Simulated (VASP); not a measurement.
Cs: electric field gradients with PBE

The system is Cs.

```xyz
2
Lattice="0.0000 5.7717 5.7717 5.7717 0.0000 5.7717 5.7717 5.7717 0.0000" Properties=species:S:1:pos:R:3 pbc="T T T"
Cs    0.0000    0.0000    0.0000
Cs    2.8859    2.8859    2.8859
```

This cell differs from its parent crystal: volume scaled by 1.02.

| Item | Value |
| --- | --- |
| Program | VASP 6.6.1 |
| Task | electric field gradients |
| Functional | PBE |
| Potentials or basis | VASP PAW PBE potentials, release 64 (Cs_sv) |
| Cutoff | 520 eV |
| k mesh | 11 × 11 × 11 |
| Occupations | fermi-dirac, width 0.05 eV |
| Spin | no spin polarisation |
| Dipole correction | no |
| Further INCAR settings | ALGO = Normal; EDIFF = 1e-08; NBANDS = 16 |

```
Pressure               : 0.0 GPa
Band gap on the k mesh : 0.02 eV, direct
```

Levels at points of the mesh, in eV from the valence-band top:
```tsv
k point	band 5	band 6	band 7	band 8	band 9	band 10	band 11	band 12	band 13	band 14
(0.00, 0.00, 0.00)	-11.16	-11.07	-11.07	-11.07	-1.25	1.35	1.35	1.35	1.36	1.36
```

Run time: 6.6 min on 1 thread of AMD EPYC 7R43 64-Core Processor (Zen 3), with other jobs on the host, peak memory 0.68 GiB.

Caveat: without QUAD_EFG the Cq values of the log hold for a quadrupole moment of 1 mb, not for the nuclei; spin-orbit coupling is left out, which moves the levels of the heavy elements. A k mesh can miss the band edges.
